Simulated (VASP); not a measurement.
# CSO in VASP: notebook, part 2 of 2

VASP 6.6.1.

## 3. Single point, PBEsol

The input, INCAR:

```
ALGO = Normal ; EDIFF = 1E-6
ENCUT = 1000 ; GGA = PS
GGA_COMPAT = False ; ISIF = 2
ISMEAR = -1 ; LASPH = True
LCHARG = True ; LELF = True
LREAL = Auto ; LVHAR = True
LWAVE = False ; NBANDS = 120
NELM = 120 ; PREC = Accurate
SIGMA = 0.05
```

The input, KPOINTS:

```
k-points
0
Gamma
  1 1 1
```

The input, POSCAR:

```
CSO
1.0
    9.2707840000      0.0000000000      0.0000000000
    0.0000000000      9.2707840000      0.0000000000
    0.0000000000      0.0000000000      9.2707840000
O C S
12 12 12
Direct
    0.0531993842      0.3366381959      0.2302502140
    0.7778414425     -0.0446132711      0.3803238216
    0.4205901033      0.1455648195      0.6173372177
    0.6003160035      0.8227243780      0.6232159006
    0.1094405824      1.0638150991      0.3870222842
    0.6630291462      0.7432165392      0.0694008187
    0.3927499551      0.5033662741      0.5402024252
    0.6491360385      0.4573291752      0.7614027034
    0.1029362781      0.1560062234      0.9135365466
    0.5677513358      0.4716753189      0.2967710174
   -0.1244123474      0.6997358584      0.2144694559
    0.6954212287      0.2279526737      0.5100431636
    0.0556263634      0.3792775239      0.3531200813
    0.7889192543      0.0414096586      0.2873435515
    0.4400598698      0.1740305890      0.7396353965
    0.7135966063      0.7803439278      0.6588331688
    0.1485527006      0.9791189181      0.4730344273
    0.5760030651      0.8264133864      0.1109399162
    0.3765161609      0.5467930220      0.6564493359
    0.7470134133      0.4582783937      0.8456458483
    0.1269256192      0.0344415316      0.9245712121
    0.4974552314      0.3694509547      0.2803430648
   -0.0009600051      0.6926490791      0.2400120637
    0.7572390857      0.1798876988      0.6115124676
    0.0385404298      0.4095662244      0.5203443420
    0.8075692412      0.1528026109      0.1577320753
    0.4756124185      0.1900702249      0.9009270413
    0.8672405699      0.7146644771      0.6769977598
    0.1991633070      0.8579964758      0.5688947127
    0.4575988395      0.9313128210      0.1683784241
    0.3434876705      0.5735329396      0.8179890719
    0.8649969625      0.4712007097      0.9670487415
    0.1601806277     -0.1309490114      0.9451304226
    0.3987796501      0.2400336369      0.2749929240
    0.1614750166      0.7108999627      0.2954982017
    0.8204591974      0.1158585941      0.7504543305
```

Potentials or basis: VASP PAW PBE potentials, release 64 (O_h, C_h, S).

The run is started by

```console
> cat potpaw_PBE.64/O_h/POTCAR potpaw_PBE.64/C_h/POTCAR potpaw_PBE.64/S/POTCAR > POTCAR
> mpirun -np 1 vasp_gam > vasp.out
```

OUTCAR:

```text
EDIFF = 1E-6
   ENCUT = 1000
   GGA = PS
   ISIF = 2
   ISMEAR = -1
   LASPH = True
   LREAL = Auto
   NELM = 120
   PREC = Accurate

 ion  position               nearest neighbor table
   1  0.053  0.337  0.230-  13 1.21
   2  0.778  0.955  0.380-  14 1.18
   3  0.421  0.146  0.617-  15 1.18
   4  0.600  0.823  0.623-  16 1.17
   5  0.109  0.064  0.387-  17 1.18
   6  0.663  0.743  0.069-  18 1.18
   7  0.393  0.503  0.540-  19 1.16
   8  0.649  0.457  0.761-  20 1.20
[... 381 lines left out ...]
  Total        1.9053813      8.8095516     -1.8071936      2.2317390     -0.1057461     -1.4271703
  in kB        3.8312729     17.7139330     -3.6338406      4.4875015     -0.2126305     -2.8697032
  external PRESSURE =       5.9704551 kB  Pullay stress =       0.0000000 kB

 VOLUME and BASIS-vectors are now :
 -----------------------------------------------------------------------------
  energy-cutoff  :     1000.00
  volume of cell :      796.80
      direct lattice vectors                 reciprocal lattice vectors
     9.270784000  0.000000000  0.000000000     0.107865743  0.000000000  0.000000000
     0.000000000  9.270784000  0.000000000     0.000000000  0.107865743  0.000000000
     0.000000000  0.000000000  9.270784000     0.000000000  0.000000000  0.107865743

 POSITION                                       TOTAL-FORCE (eV/Angst)
 -----------------------------------------------------------------------------------
      0.49320      3.12090      2.13460         0.473857      1.708908      3.025222
      7.21120      8.85718      3.52590         0.142073      0.919169     -0.858108
      3.89920      1.34950      5.72320        -0.224243      0.540038      0.882883
      5.56540      7.62730      5.77770        -0.044792      0.146625      0.601710
      1.01460      0.59162      3.58800         0.128414     -0.109467      0.528551
      6.14680      6.89020      0.64340        -1.283396      1.149955      0.050025
[... 28 lines left out ...]
      1.49700      6.59060      2.73950        -1.518352     -0.912190     -1.429219
      7.60630      1.07410      6.95730         0.689543     -0.407278      0.628339
 -----------------------------------------------------------------------------------
    total drift:                                0.003364      0.035015     -0.019913

  FREE ENERGIE OF THE ION-ELECTRON SYSTEM (eV)
  ---------------------------------------------------
  free  energy   TOTEN  =      -246.2271487081 eV

  energy  without entropy=     -246.2271487081  energy(sigma->0) =     -246.22714871
```

stdout:

```text
POSCAR found type information on POSCAR O C S
 POSCAR found :  3 types and      36 ions
 scaLAPACK will be used
 -----------------------------------------------------------------------------
|                                                                             |
|                                                                             |
|     You enforced a specific xc type in the INCAR file but a different       |
|     I HOPE YOU KNOW WHAT YOU ARE DOING!                                     |
|                                                                             |
 -----------------------------------------------------------------------------

 LDA part: xc-table for (Slater+PW92), standard interpolation
 POSCAR, INCAR and KPOINTS ok, starting setup
 FFT: planning ... GRIDC
 FFT: planning ... GRID_SOFT
 FFT: planning ... GRID
 WAVECAR not read
 entering main loop
```

Run time: 5.6 min. Hardware: 1 thread of Intel Xeon 6975P-C (Granite Rapids), shared host; peak memory 1.5 GiB.

Results:

* Free energy: -246.2271 eV
* Pressure: 0.6 GPa
* Largest force: 3.507 eV/Å
* Band gap on the k mesh: 3.77 eV

Forces on the atoms (eV/Å):
```
O    0.474  1.709  3.025
O    0.142  0.919 -0.858
O   -0.224  0.540  0.883
O   -0.045  0.147  0.602
O    0.128 -0.109  0.529
O   -1.283  1.150  0.050
O    0.286  0.445 -0.686
O    2.225 -0.220  1.493
O   -0.195  1.315 -0.208
O    0.699  0.632 -0.363
O    0.823 -0.568  0.097
O    1.300 -0.496  1.331
C   -0.711 -1.614 -1.651
C    0.114  0.025 -0.520
C    0.000 -1.008 -1.596
C    0.043 -0.330 -1.048
C   -0.815  1.858 -2.034
C    0.580 -1.099 -0.304
C   -0.410 -0.908  0.323
C   -1.462  0.388 -0.558
C    0.423 -2.076  0.471
C    0.903  1.535  0.569
C    1.127  0.984  0.896
C   -1.818  0.968 -2.076
S    0.314 -0.018 -1.195
S   -0.341 -1.105  1.199
S   -0.069  0.382  0.895
S    0.028  0.346  0.299
S    0.888 -1.321  2.196
S    0.241 -0.317 -0.076
S   -0.125  0.563  0.491
S   -0.613 -0.408 -0.888
S   -0.256  0.860 -0.182
S   -1.542 -1.850 -0.304
S   -1.518 -0.912 -1.429
S    0.690 -0.407  0.628
```

Caveat: the k points lie up to 0.68 Å⁻¹ apart; the PAW data sets were made with another functional, which shifts forces and pressure a little.

## 4. Single point, PBEsol

The input, INCAR:

```
PREC     = Accurate       # precision mode
ENCUT    = 1000           # plane-wave cutoff, eV
EDIFF    = 1E-6           # SCF threshold, eV
ISMEAR   = -1             # smearing method
SIGMA    = 0.05           # smearing width, eV
LREAL    = Auto         
LASPH    = T              # aspherical terms in the spheres
NELM     = 120            # most SCF steps
ALGO     = Normal         # electronic algorithm
ISIF     = 2              # what is computed and relaxed
LWAVE    = F              # write WAVECAR
LCHARG   = F              # write CHGCAR
GGA      = PS             # functional
NBANDS   = 120            # bands
GGA_COMPAT= F
```

The input, KPOINTS:

```
Automatic mesh
0
Gamma
  1 1 1
```

The input, POSCAR:

```
CSO
1.0
    9.2707840000      0.0000000000      0.0000000000
    0.0000000000      9.2707840000      0.0000000000
    0.0000000000      0.0000000000      9.2707840000
O C S
12 12 12
Direct
   -0.0121025363      0.3028977916      0.3051306125
    0.8497986794     -0.0486690230      0.3290768073
    0.3496144447      0.2247382746      0.6694579444
    0.5131173372      0.9356382373      0.5648281742
    0.1428034565      1.0817315990      0.4455286629
    0.6476151316      0.7585874075     -0.0181969508
    0.4465318144      0.5971339641      0.5797783661
    0.7081385997      0.4984260231      0.7278564574
    0.1556718396      0.1204860344      0.9244633464
    0.6481436737      0.4599071664      0.2335401192
   -0.0102148858      0.7009008084      0.2300560557
    0.6974059583      0.1997242089      0.5093096765
   -0.0125339993      0.3741862608      0.4065028373
    0.8415577366     -0.0101285932      0.2056028918
    0.4119069110      0.1861331253      0.7691906100
    0.6233345529      0.8782320891      0.5890548200
    0.1425769385      0.9628851238      0.4997311986
    0.5845568185      0.7996087494      0.0819671777
    0.4028785484      0.5650223325      0.6912899707
    0.7854891237      0.4999685032      0.8315046494
    0.1526947451     -0.0040126056      0.9374611683
    0.5569216153      0.3781449336      0.2572058631
    0.1014477308      0.6469032177      0.2425037624
    0.7661056497      0.1896279754      0.6188904843
   -0.0012943889      0.4526909483      0.5551741902
    0.8260250697      0.0633171909      0.0556047903
    0.4872079859      0.1254586451      0.9071724678
    0.7538413148      0.7896095950      0.6444762385
    0.1682058389      0.8043009092      0.5478177466
    0.5158031942      0.8486445159      0.2339715821
    0.3543281776      0.5118660946      0.8403712135
    0.8880370851      0.4932484674      0.9592176886
    0.1390928750     -0.1688961797      0.9344948604
    0.4288741923      0.2695780637      0.2687582841
    0.2492561578      0.5696821326      0.2475626657
    0.8476197914      0.1647433486      0.7608094418
```

The run is started by

```console
> cat potpaw_PBE.64/O_h/POTCAR potpaw_PBE.64/C_h/POTCAR potpaw_PBE.64/S/POTCAR > POTCAR
> mpirun -np 1 vasp_gam > vasp.out
```

Run time: 7.8 min. Hardware: 1 thread of Intel Xeon Platinum 8259CL at 2.50GHz (Skylake/Cascade Lake), shared host; peak memory 1.5 GiB.

Results (log left out):

```yaml
Free_energy: -246.5821 eV
Pressure: 1.1 GPa
Largest_force: 3.976 eV/Å
Band_gap_on_the_k_mesh: 4.15 eV
```

Forces in eV/Å, atoms in the order of the input:
```
O   -0.295 -0.623 -1.746
O   -0.105  0.620 -3.084
O   -0.762  0.638 -1.580
O    0.352  0.141 -0.450
O   -0.420 -3.132  1.797
O   -0.204 -0.023 -0.499
O    0.367  0.648 -1.714
O    1.331 -0.041  2.235
O    0.015  0.917  0.331
O    0.916  0.779  0.192
O   -1.172  0.496  0.070
O    1.693 -0.010  2.416
C    0.433  0.464  1.960
C    0.105 -0.138  3.480
C    0.707 -0.986  1.485
C   -0.658 -0.300  0.749
C    0.813  2.990 -2.078
C   -0.560  0.430  2.546
C    0.115 -0.472  0.570
C   -2.343 -0.305 -3.197
C   -0.311  0.172 -0.544
C   -1.016 -0.857 -0.454
C    0.675 -0.323 -0.312
C   -2.135  0.043 -3.146
S   -0.032  0.241 -0.342
S   -0.032 -0.317  0.147
S    0.281  0.185 -0.060
S    0.303  0.378 -0.494
S   -0.398  0.182  0.303
S    0.537 -0.474 -2.047
S   -0.593 -0.024  1.234
S    1.004  0.043  1.244
S    0.133 -1.104  0.253
S    0.163 -0.075  0.303
S    0.439 -0.165  0.103
S    0.654  0.000  0.333
```

Stress tensor (GPa, compression positive):
```
 1.41  0.11 -0.28
 0.11  1.39  0.04
-0.28  0.04  0.50
```

Levels at points of the mesh, in eV from the valence-band top:
```tsv
k point	band 94	band 95	band 96	band 97	band 98	band 99
(0.00, 0.00, 0.00)	-0.12	-0.10	0.00	4.15	4.23	4.29
```

Caveat: the k points lie up to 0.68 Å⁻¹ apart; the atoms stand as in a frame of molecular dynamics; the PAW data sets were made with another functional, which shifts forces and pressure a little.

## 5. Overview

| cell | gap on the mesh (eV) | pressure (GPa) | largest force (eV/Å) |
| --- | --- | --- | --- |
| as given, atomic positions A | 4.07 | 1.8 | 5.32 |
| as given, atomic positions B | 3.77 | 0.6 | 3.51 |
| as given, atomic positions C | 4.15 | 1.1 | 3.98 |

Alike in all rows: task single point; level PBEsol; potentials or basis VASP PAW PBE potentials, release 64 (O_h, C_h, S); no spin polarisation; k mesh 1 × 1 × 1; cutoff (eV) 1000; smearing fermi-dirac 0.05 eV.

Caveats: all runs use coarse meshes; the PAW data sets were made with another functional, which shifts forces and pressure a little; the atoms stand as in a frame of molecular dynamics (at least some runs).

Absolute energies hang on the potentials; compare differences alone.
